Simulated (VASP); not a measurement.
Here is a VASP 6.6.1 calculation.

File INCAR:

```
PREC = Accurate ; ENCUT = 600
EDIFF = 1E-6 ; ISMEAR = 0
SIGMA = 0.1 ; LREAL = False
LASPH = True ; NELM = 120
ALGO = Normal ; ISIF = 2
LWAVE = False ; LCHARG = False
GGA = PE ; IVDW = 12
NBANDS = 35 ; GGA_COMPAT = False
```

KPOINTS

```
Automatic mesh
0
Gamma
  4 4 6
```

Contents of POSCAR:

```
PbO2
1.0
    4.9577000000      0.0000000000      0.0000000000
    0.0000000000      4.9577000000      0.0000000000
    0.0000000000      0.0000000000      3.3879000000
Pb O
2 4
Direct
    0.0000000000      0.0000000000      0.0000000000
    0.5000000000      0.5000000000      0.5000000000
    0.3072000000      0.3072000000      0.0000000000
    0.1928000000      0.8072000000      0.5000000000
    0.6928000000      0.6928000000      0.0000000000
    0.8072000000      0.1928000000      0.5000000000
```

Potentials or basis: VASP PAW PBE potentials, release 64 (Pb_d, O).

Run with:

```bash
$ cat potpaw_PBE.64/Pb_d/POTCAR potpaw_PBE.64/O/POTCAR > POTCAR
$ mpirun -np 1 vasp_std > vasp.out
```

(1) Predict the largest force.

(2) Estimate the band gap on the k mesh.

## Answers

(1) 0.082 eV/Å.

(2) 0.18 eV (least direct gap 0.65 eV).

Caveat: spin-orbit coupling is left out, which moves the levels of the heavy elements.

Time and hardware: the PBE+D3(BJ) single point behind this (6 atoms in its input) took 2.3 min (wall time) on one MPI rank of virtual AMD Turin. The host was shared, so the time is rough.
